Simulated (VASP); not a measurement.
# SiGe (Pmma) in VASP: settings compared

The runs below take SiGe through single point, with PBEsol, r2SCAN, PBE.

Everything below comes from runs of VASP 6.6.1. Logs are shortened: lines on timing, memory, paths and dates and some standing lists are left out, and cuts for length are marked.

## 1. The cell of the first run

It takes space group Pmma (No. 51, orthorhombic). The conventional cell has a = 3.925 Å, b = 3.931 Å, c = 5.537 Å, α = 90.00°, β = 90.00°, γ = 90.00°. Si (site symmetry mm2) has 2 Si at 2.37 Å and 2 Ge at 2.40 Å within 3.1 Å. Ge (site symmetry mm2) has 2 Si at 2.40 Å and 2 Ge at 2.44 Å within 3.2 Å.

## 2. Single point, PBEsol

The input, INCAR:

```
SYSTEM = SiGe
PREC     = Accurate       ! precision mode
ENCUT    = 500            ! plane-wave cutoff, eV
EDIFF    = 1E-6           ! SCF threshold, eV
ISMEAR   = 0              ! smearing method
SIGMA    = 0.01           ! smearing width, eV
LREAL    = .FALSE.        ! projectors in reciprocal space
LASPH    = .TRUE.         ! aspherical terms in the spheres
NELM     = 120            ! most SCF steps
ALGO     = Normal         ! electronic algorithm
ISIF     = 2              ! what is computed and relaxed
LWAVE    = .FALSE.        ! write WAVECAR
LCHARG   = .FALSE.        ! write CHGCAR
GGA      = PS             ! functional
NBANDS   = 26             ! bands
GGA_COMPAT= .FALSE.
```

The input, KPOINTS:

```
Automatic mesh
0
G
  4 4 2
  0 0 0
```

The input, POSCAR:

```
SiGe
1.0
    3.9252813520      0.0000000000      0.0000000000
    0.0000000000      3.9305886215      0.0000000000
    0.0000000000      0.0000000000      5.5368564576
Si Ge
2 2
Direct
    0.7500000000      0.0000000000      0.8799877308
    0.2500000000      0.0000000000      0.1200122692
    0.2500000000      0.5000000000      0.3693836835
    0.7500000000      0.5000000000      0.6306163165
```

Potentials or basis: VASP PAW PBE potentials, release 64 (Si, Ge_d).

Started as:

```console
cat potpaw_PBE.64/Si/POTCAR potpaw_PBE.64/Ge_d/POTCAR > POTCAR
mpirun -np 1 vasp_std > vasp.out
```

OUTCAR:

```text
SYSTEM = SiGe
   PREC = Accurate
   ENCUT = 500
   EDIFF = 1E-6
   ISMEAR = 0
   LREAL = .FALSE.
   LASPH = .TRUE.
   NELM = 120
   ISIF = 2
   GGA = PS

 ion  position               nearest neighbor table
   1  0.750  0.000  0.880-   2 2.37   2 2.37   4 2.40   4 2.40
   2  0.250  0.000  0.120-   1 2.37   1 2.37   3 2.40   3 2.40
   3  0.250  0.500  0.369-   2 2.40   2 2.40   4 2.44   4 2.44
   4  0.750  0.500  0.631-   1 2.40   1 2.40   3 2.44   3 2.44

  LATTYP: Found a simple orthorhombic cell.
 ALAT       =     3.9252813520
 B/A-ratio  =     1.0013520737
 C/A-ratio  =     1.4105629536

  Lattice vectors:

 A1 = (   3.9252813520,   0.0000000000,   0.0000000000)
 A2 = (   0.0000000000,   3.9305886215,   0.0000000000)
 A3 = (   0.0000000000,   0.0000000000,   5.5368564576)

Analysis of symmetry for initial positions (statically):
=====================================================================
 Subroutine PRICEL returns:
 Original cell was already a primitive cell.

 Routine SETGRP: Setting up the symmetry group for a
 simple orthorhombic supercell.

 Subroutine GETGRP returns: Found  8 space group operations
 (whereof  4 operations were pure point group operations)
 out of a pool of  8 trial point group operations.

The static configuration has the point symmetry C_2h.
 The point group associated with its full space group is D_2h.

Analysis of symmetry for dynamics (positions and initial velocities):
=====================================================================
 Subroutine PRICEL returns:
 Original cell was already a primitive cell.

 Routine SETGRP: Setting up the symmetry group for a
 simple orthorhombic supercell.

 Subroutine GETGRP returns: Found  8 space group operations
 (whereof  4 operations were pure point group operations)
 out of a pool of  8 trial point group operations.

The dynamic configuration has the point symmetry C_2h.
 The point group associated with its full space group is D_2h.

 Subroutine INISYM returns: Found  8 space group operations
 (whereof  4 operations are pure point group operations),
 and found     1 'primitive' translations

----------------------------------------------------------------------------------------

                                     Primitive cell

  volume of cell :      85.4263

  direct lattice vectors                    reciprocal lattice vectors
     3.925281352  0.000000000  0.000000000     0.254758808  0.000000000  0.000000000
     0.000000000  3.930588622  0.000000000     0.000000000  0.254414821  0.000000000
[... 83 lines left out ...]
   LREAL  =      F    real-space projection
   EDIFFG = 0.1E-04   stopping-criterion for IOM
   NSW    =      0    number of steps for IOM
   IBRION =     -1    ionic relax: 0-MD 1-quasi-New 2-CG
   NFREE  =      0    steps in history (QN), initial steepest desc. (CG)
   ISIF   =      2    stress and relaxation
   ISYM   =      2    0-nonsym 1-usesym 2-fastsym
   POTIM  = 0.5000    time-step for ionic-motion
   TEBEG  =    0.0;   TEEND  =   0.0 temperature during run
   PSTRESS=    0.0 pullay stress
   NELECT =      36.0000    total number of electrons
   NUPDOWN=      -1.0000    fix difference up-down
   EMIN   =  10.00;   EMAX   =-10.00  energy-range for DOS
   EFERMI =   0.00;   METHOD = LEGACY
   ISMEAR =     0;   SIGMA  =   0.01  broadening in eV -4-tet -1-fermi 0-gaus
   EFERMI_NEDOS =   21; number of points for ismear=-14 and -15
   IALGO  =     38    algorithm
   IMIX   =      4    mixing-type and parameters
     AMIX     =   0.40;   BMIX     =  1.00
     AMIX_MAG =   1.60;   BMIX_MAG =  1.00
  volume/ion in A,a.u.               =      21.36       144.12
  Fermi-wavevector in a.u.,A,eV,Ry     =   1.227378  2.319409 20.496599  1.506458
  Thomas-Fermi vector in A             =   2.362344
   LORBIT       =      0    0 simple, 1 ext, 2 COOP (PROOUT), +10 PAW based schemes
   GGA     = PS    functional components
   LHFCALC =     F    Hartree Fock is set to
   AEXX    =    0.0000 exact exchange contribution
   IVDW    =     0    specifies the selected vdW correction
   LEPSILON=     F    determine dielectric tensor
   LRPA    =     F    only Hartree local field effects (RPA)
 non-spin polarized calculation
 Gauss-broadening in eV      SIGMA  =   0.01
  energy-cutoff  :      500.00
  volume of cell :       85.43
 maximum number of plane-waves:      2212
 NGX is ok and might be reduce to    30
   NGX = 15   NGY = 15   NGZ = 21

 number of electron      36.0000026 magnetization

 Free energy of the ion-electron system (eV)
  ---------------------------------------------------
  ext. energy  EPLUGINS =         0.00000000
  ---------------------------------------------------
  free energy    TOTEN  =       -21.14835709 eV

  energy without entropy =      -21.14835709  energy(sigma->0) =      -21.14835709

 E-fermi :   5.3940     XC(G=0):  -9.8508

 val. band max:        5.3352573840   @ k =   0.0000   0.0000   0.0000
 cond. band min:       5.6286518838   @ k =   0.0000   0.5000   0.5000
 fundamental gap:      0.2933944997
 Fermi energy:         5.3940150479

 k-point     1 :       0.0000    0.0000    0.0000
  band No.  band energies     occupation
      1     -19.2096      2.00000
      2     -19.1198      2.00000
      3     -19.1118      2.00000
      4     -19.0732      2.00000
      5     -19.0667      2.00000
      6     -19.0168      2.00000
[... 511 lines left out ...]
     25      10.1869      0.00000
     26      10.1869      0.00000

------------------------ aborting loop because EDIFF is reached ----------------------------------------

  FORCE on cell =-STRESS in cart. coord.  units (eV):
  Direction    XX          YY          ZZ          XY          YZ          ZX
  --------------------------------------------------------------------------------------
  -------------------------------------------------------------------------------------
  Total        0.1736828      0.2158104     -0.7542513      0.0000000      0.0000000     -0.0000000
  in kB        3.2574353      4.0475413    -14.1460447      0.0000000      0.0000000     -0.0000000
  external PRESSURE =      -2.2803560 kB  Pullay stress =       0.0000000 kB

 VOLUME and BASIS-vectors are now :
 -----------------------------------------------------------------------------
  energy-cutoff  :      500.00
  volume of cell :       85.43
      direct lattice vectors                 reciprocal lattice vectors
     3.925281352  0.000000000  0.000000000     0.254758808  0.000000000  0.000000000
     0.000000000  3.930588622  0.000000000     0.000000000  0.254414821  0.000000000
     0.000000000  0.000000000  5.536856458     0.000000000  0.000000000  0.180607897

 POSITION                                       TOTAL-FORCE (eV/Angst)
 -----------------------------------------------------------------------------------
      2.94396      0.00000      4.87237         0.000000      0.000000      0.025151
      0.98132      0.00000      0.66449         0.000000      0.000000     -0.025151
      0.98132      1.96529      2.04522        -0.000000     -0.000000     -0.048461
      2.94396      1.96529      3.49163         0.000000      0.000000      0.048461
 -----------------------------------------------------------------------------------
    total drift:                                0.000000     -0.000000     -0.000000

  FREE ENERGIE OF THE ION-ELECTRON SYSTEM (eV)
  ---------------------------------------------------
  free  energy   TOTEN  =       -21.1483570861 eV

  energy  without entropy=      -21.1483570861  energy(sigma->0) =      -21.14835709
```

It took 32 s on 1 thread of Intel Xeon 8481C, shared host; peak memory 0.19 GiB.

Results:

- Free energy: -21.1484 eV
- Pressure: -0.2 GPa
- Largest force: 0.048 eV/Å
- Band gap on the k mesh: 0.29 eV (least direct gap 0.47 eV)

Forces in eV/Å, atoms in the order of the input:
```
Si   0.000  0.000  0.025
Si   0.000  0.000 -0.025
Ge   0.000  0.000 -0.048
Ge   0.000  0.000  0.048
```

Levels at points of the mesh, in eV from the valence-band top:
```tsv
k point	band 15	band 16	band 17	band 18	band 19	band 20	band 21	band 22
(0.00, 0.00, 0.00)	-3.06	-0.13	-0.06	0.00	0.47	0.68	1.60	2.46
(0.50, 0.00, 0.00)	-3.87	-3.87	-1.50	-1.50	2.12	2.12	4.55	4.55
(0.00, 0.50, 0.00)	-3.96	-3.81	-1.75	-1.22	1.79	2.47	4.50	4.90
(0.50, 0.50, 0.00)	-3.08	-3.08	-2.95	-2.95	0.30	0.30	0.92	0.92
(0.00, 0.00, 0.50)	-2.27	-2.07	-2.02	-1.78	0.64	1.15	2.85	3.04
(0.50, 0.00, 0.50)	-1.38	-1.38	-1.34	-1.34	0.74	0.74	3.40	3.40
(0.00, 0.50, 0.50)	-1.67	-1.39	-1.30	-1.03	0.29	1.19	3.06	3.29
(0.50, 0.50, 0.50)	-4.00	-4.00	-3.92	-3.92	4.18	4.18	4.40	4.40
```

Caveat: the k points lie up to 0.57 Å⁻¹ apart; semilocal functionals underestimate gaps, and a narrow one can read as zero; the PAW data sets were made with another functional, which shifts forces and pressure a little.

(Part 1 of 2 ends here.)
